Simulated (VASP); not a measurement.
# Te (I4/mmm) in VASP: electric field gradients with PBE

Aim: the electric field gradients of Te with PBE.

Program: VASP 6.6.1. These are calculated values, not measurements. Logs are shortened: lines on timing, memory, paths and dates and some standing lists are left out, and cuts for length are marked.

## 1. The cell of the first run

The structure is tetragonal, space group I4/mmm (No. 139). The conventional cell has a = 3.393 Å, b = 3.393 Å, c = 4.907 Å, α = 90.00°, β = 90.00°, γ = 90.00°. Within 4.5 Å of Te (site symmetry 4/mmm) lie 12 Te at 3.39 to 3.43 Å.

## 2. Electric field gradients, PBE (z stretched by +1.5 % at fixed volume)

The input, INCAR:

```
SYSTEM = Te
PREC = Accurate
ENCUT = 400
EDIFF = 1E-8
ISMEAR = -1
SIGMA = 0.05
LREAL = .FALSE.
LASPH = .TRUE.
NELM = 120
ALGO = Normal
ISIF = 2
LWAVE = .FALSE.
LCHARG = .FALSE.
GGA = PE
LEFG = .TRUE.
NBANDS = 9
GGA_COMPAT = .FALSE.
```

The input, KPOINTS:

```
regular mesh
0
G
  14 14 14
  0 0 0
```

The input, POSCAR:

```
Te
1.0
    0.0000000000      2.3991537880      2.4533366735
    2.3991537880      0.0000000000      2.4533366735
    2.3991537880      2.3991537880      0.0000000000
Te
1
Direct
    0.0000000000      0.0000000000      0.0000000000
```

Potentials or basis: VASP PAW PBE potentials, release 64 (Te).

On the command line:

```sh
$ cat potpaw_PBE.64/Te/POTCAR > POTCAR
$ mpirun -np 1 vasp_std > vasp.out
```

OUTCAR:

```text
SYSTEM = Te
   PREC = Accurate
   ENCUT = 400
   EDIFF = 1E-8
   ISMEAR = -1
   LREAL = .FALSE.
   LASPH = .TRUE.
   NELM = 120
   ISIF = 2
   GGA = PE

 ion  position               nearest neighbor table
   1  0.000  0.000  0.000-

  LATTYP: Found a body centered tetragonal cell.
 ALAT       =     3.3929158252
 C/A-ratio  =     1.4461523951

  Lattice vectors:

 A1 = (  -2.3991537880,   0.0000000000,   2.4533366735)
 A2 = (   2.3991537880,   0.0000000000,   2.4533366735)
 A3 = (   0.0000000000,   2.3991537880,  -2.4533366735)

Analysis of symmetry for initial positions (statically):
=====================================================================
 Subroutine PRICEL returns:
 Original cell was already a primitive cell.

 Routine SETGRP: Setting up the symmetry group for a
 body centered tetragonal supercell.

 Subroutine GETGRP returns: Found 16 space group operations
 (whereof 16 operations were pure point group operations)
 out of a pool of 16 trial point group operations.

The static configuration has the point symmetry D_4h.

Analysis of symmetry for dynamics (positions and initial velocities):
=====================================================================
 Subroutine PRICEL returns:
 Original cell was already a primitive cell.

 Routine SETGRP: Setting up the symmetry group for a
 body centered tetragonal supercell.

 Subroutine GETGRP returns: Found 16 space group operations
 (whereof 16 operations were pure point group operations)
 out of a pool of 16 trial point group operations.

The dynamic configuration has the point symmetry D_4h.

 Subroutine INISYM returns: Found 16 space group operations
 (whereof 16 operations are pure point group operations),
 and found     1 'primitive' translations

----------------------------------------------------------------------------------------

                                     Primitive cell

  volume of cell :      28.2425

  direct lattice vectors                    reciprocal lattice vectors
     0.000000000  2.399153788  2.453336673    -0.208406815  0.208406815  0.203804070
     2.399153788  0.000000000  2.453336673     0.208406815 -0.208406815  0.203804070
     2.399153788  2.399153788  0.000000000     0.208406815  0.208406815 -0.203804070

  length of vectors
     3.431442806  3.431442806  3.392915825     0.358333504  0.358333504  0.358333504

  position of ions in fractional coordinates (direct lattice)
     0.000000000  0.000000000  0.000000000

  ion indices of the primitive-cell ions
   primitive index   ion index
                 1           1

----------------------------------------------------------------------------------------

 KPOINTS: regular mesh

Automatic generation of k-mesh.
 Grid dimensions read from file:
 generate k-points for:   14   14   14

 Generating k-lattice:

  Cartesian coordinates                     Fractional coordinates (reciprocal lattice)
    -0.014886201  0.014886201  0.014557434     0.071428571  0.000000000  0.000000000
     0.014886201 -0.014886201  0.014557434     0.000000000  0.071428571  0.000000000
     0.014886201  0.014886201 -0.014557434    -0.000000000 -0.000000000  0.071428571

  Length of vectors
     0.025595250  0.025595250  0.025595250

  Shift w.r.t. Gamma in fractional coordinates (k-lattice)
     0.000000000  0.000000000  0.000000000

 Subroutine IBZKPT returns following result:
 ===========================================

 Found    244 irreducible k-points:

 Following reciprocal coordinates:
            Coordinates               Weight
  0.000000  0.000000  0.000000      1.000000
  0.071429 -0.000000  0.000000      8.000000
  0.142857  0.000000  0.000000      8.000000
  0.214286  0.000000  0.000000      8.000000
  0.285714 -0.000000  0.000000      8.000000
  0.357143  0.000000  0.000000      8.000000
[... 16 lines left out ...]
  0.214286  0.142857  0.000000      8.000000
  0.285714  0.142857  0.000000      8.000000
 [... further k-points ...]
   k-points           NKPTS =    244   k-points in BZ     NKDIM =    244   number of bands    NBANDS=      9
   number of dos      NEDOS =    301   number of ions     NIONS =      1
   total plane-waves  NPLWV =  13824
   dimension x,y,z NGX =    24 NGY =   24 NGZ =   24
   dimension x,y,z NGXF=    48 NGYF=   48 NGZF=   48
   ions per type =               1
   NGX,Y,Z   is equivalent  to a cutoff of  11.63, 11.63, 11.76 a.u.
   NGXF,Y,Z  is equivalent  to a cutoff of  23.25, 23.25, 23.52 a.u.
 SYSTEM =  Te
   PREC   = accura    normal or accurate (medium, high low for compatibility)
   ISTART =      0    job   : 0-new  1-cont  2-samecut
   ICHARG =      2    charge: 1-file 2-atom 10-const
   ISPIN  =      1    spin polarized calculation?
   LNONCOLLINEAR =      F non collinear calculations
   LSORBIT =      F    spin-orbit coupling
   LASPH  =      T    aspherical Exc in radial PAW
   ENCUT  =  400.0 eV  29.40 Ry    5.42 a.u.   5.60  5.60  5.53*2*pi/ulx,y,z
   NELM   =    120;   NELMIN=  2; NELMDL= -5     # of ELM steps
   EDIFF  = 0.1E-07   stopping-criterion for ELM
   LREAL  =      F    real-space projection
   EDIFFG = 0.1E-06   stopping-criterion for IOM
   NSW    =      0    number of steps for IOM
   IBRION =     -1    ionic relax: 0-MD 1-quasi-New 2-CG
   NFREE  =      0    steps in history (QN), initial steepest desc. (CG)
   ISIF   =      2    stress and relaxation
   ISYM   =      2    0-nonsym 1-usesym 2-fastsym
   POTIM  = 0.5000    time-step for ionic-motion
   TEBEG  =    0.0;   TEEND  =   0.0 temperature during run
   PSTRESS=    0.0 pullay stress
   NELECT =       6.0000    total number of electrons
   NUPDOWN=      -1.0000    fix difference up-down
   EMIN   =  10.00;   EMAX   =-10.00  energy-range for DOS
   EFERMI =   0.00;   METHOD = LEGACY
   ISMEAR =    -1;   SIGMA  =   0.05  broadening in eV -4-tet -1-fermi 0-gaus
   EFERMI_NEDOS =   21; number of points for ismear=-14 and -15
   IALGO  =     38    algorithm
   IMIX   =      4    mixing-type and parameters
     AMIX     =   0.40;   BMIX     =  1.00
     AMIX_MAG =   1.60;   BMIX_MAG =  1.00
  volume/ion in A,a.u.               =      28.24       190.59
  Fermi-wavevector in a.u.,A,eV,Ry     =   0.976842  1.845963 12.982944  0.954219
  Thomas-Fermi vector in A             =   2.107492
   LORBIT       =      0    0 simple, 1 ext, 2 COOP (PROOUT), +10 PAW based schemes
   GGA     = PE    functional components
   LHFCALC =     F    Hartree Fock is set to
   AEXX    =    0.0000 exact exchange contribution
   IVDW    =     0    specifies the selected vdW correction
   LEPSILON=     F    determine dielectric tensor
   LRPA    =     F    only Hartree local field effects (RPA)
 non-spin polarized calculation
  energy-cutoff  :      400.00
  volume of cell :       28.24
 maximum number of plane-waves:       540
   NGX = 11   NGY = 11   NGZ = 11

 number of electron       6.0000000 magnetization

 Free energy of the ion-electron system (eV)
  ---------------------------------------------------
  ext. energy  EPLUGINS =         0.00000000
  ---------------------------------------------------
  free energy    TOTEN  =        -2.72941873 eV

  energy without entropy =       -2.71990353  energy(sigma->0) =       -2.72466113

 E-fermi :   7.8917     XC(G=0): -10.1244

 val. band max:        7.8703044545   @ k =  -0.4286   0.0714   0.2857
 cond. band min:       7.8941570631   @ k =   0.2143   0.1429   0.0000
 fundamental gap:      0.0238526086
 Fermi energy:         7.8917260759

 k-point     1 :       0.0000    0.0000    0.0000
  band No.  band energies     occupation
      1      -5.9869      2.00000
      2      10.9350      0.00000
      3      10.9458      0.00000
      4      10.9458      0.00000
      5      17.2913      0.00000
      6      17.4786      0.00000
      7      17.4786      0.00000
      8      17.6868      0.00000
      9      18.4643      0.00000

 k-point     2 :       0.0714   -0.0000    0.0000
  band No.  band energies     occupation
      1      -5.8986      2.00000
      2      10.2159      0.00000
      3      10.8386      0.00000
      4      10.8666      0.00000
      5      16.7510      0.00000
      6      17.5251      0.00000
      7      17.6478      0.00000
      8      18.1800      0.00000
      9      19.6066      0.00000
[... 253 lines left out ...]
 k-point    24 :       0.2857    0.1429    0.0000
  band No.  band energies     occupation
      1      -4.7603      2.00000
      2       6.2838      2.00000
      3       9.1574      0.00000
      4       9.2050      0.00000
      5      14.8816      0.00000
      6      16.2646      0.00000
      7      18.8679      0.00000
      8      19.7318      0.00000
      9      22.2031      0.00000

 [... further k-points ...]

------------------------ aborting loop because EDIFF is reached ----------------------------------------

  FORCE on cell =-STRESS in cart. coord.  units (eV):
  Direction    XX          YY          ZZ          XY          YZ          ZX
  --------------------------------------------------------------------------------------
  -------------------------------------------------------------------------------------
  Total       -0.0491019     -0.0491019      0.0396772      0.0000000     -0.0000000      0.0000000
  in kB       -2.7855135     -2.7855135      2.2508572      0.0000000     -0.0000000      0.0000000
  external PRESSURE =      -1.1067232 kB  Pullay stress =       0.0000000 kB

 VOLUME and BASIS-vectors are now :
 -----------------------------------------------------------------------------
  energy-cutoff  :      400.00
  volume of cell :       28.24
      direct lattice vectors                 reciprocal lattice vectors
     0.000000000  2.399153788  2.453336673    -0.208406815  0.208406815  0.203804070
     2.399153788  0.000000000  2.453336673     0.208406815 -0.208406815  0.203804070
     2.399153788  2.399153788  0.000000000     0.208406815  0.208406815 -0.203804070

 POSITION                                       TOTAL-FORCE (eV/Angst)
 -----------------------------------------------------------------------------------
      0.00000      0.00000      0.00000        -0.000000     -0.000000      0.000000
 -----------------------------------------------------------------------------------
    total drift:                                0.000000      0.000000     -0.000000

  FREE ENERGIE OF THE ION-ELECTRON SYSTEM (eV)
  ---------------------------------------------------
  free  energy   TOTEN  =        -2.7294187259 eV

  energy  without entropy=       -2.7199035308  energy(sigma->0) =       -2.72466113

 Electric field gradients (V/A^2)
---------------------------------------------------------------------
 ion       V_xx      V_yy      V_zz      V_xy      V_xz      V_yz
---------------------------------------------------------------------
   1       8.711     8.711   -17.422    -0.000    -0.000    -0.000
---------------------------------------------------------------------

 Electric field gradients after diagonalization (V/A^2)
 (convention: |V_zz| > |V_xx| > |V_yy|)
----------------------------------------------------------------------
 ion       V_xx      V_yy      V_zz     asymmetry (V_yy - V_xx)/ V_zz
----------------------------------------------------------------------
   1       8.711     8.710   -17.422       0.000
----------------------------------------------------------------------

           NMR quadrupolar parameters

 Cq : quadrupolar parameter    Cq=e*Q*V_zz/h
 eta: asymmetry parameters     (V_yy - V_xx)/ V_zz
 Q  : nuclear electric quadrupole moment in mb (millibarn)
----------------------------------------------------------------------
 ion       Cq(MHz)       eta       Q (mb)
----------------------------------------------------------------------
   1      -0.042       0.000       1.000
----------------------------------------------------------------------
```

Run time: 48 s. Hardware: 1 thread of AMD EPYC 7R43 (Zen 3), shared host; peak memory 0.13 GiB.

Results:

| Item | Value |
| --- | --- |
| Free energy | -2.7294 eV |
| Pressure | -0.1 GPa |
| Band gap on the k mesh | zero (bands 3 and 4 overlap by 5.18 eV) |
| Largest electric field gradient by atom | Te -17.4 V/Å² |

Electric field gradients, principal values (V/Å²):
```csv
atom,least,middle,greatest (by size)
1 Te,8.710,8.711,-17.422
```

Caveat: without QUAD_EFG the Cq values of the log hold for a quadrupole moment of 1 mb, not for the nuclei; spin-orbit coupling is left out, which moves the levels of the heavy elements.

The gap in the log of VASP goes by the Fermi energy; the results here count the filled bands.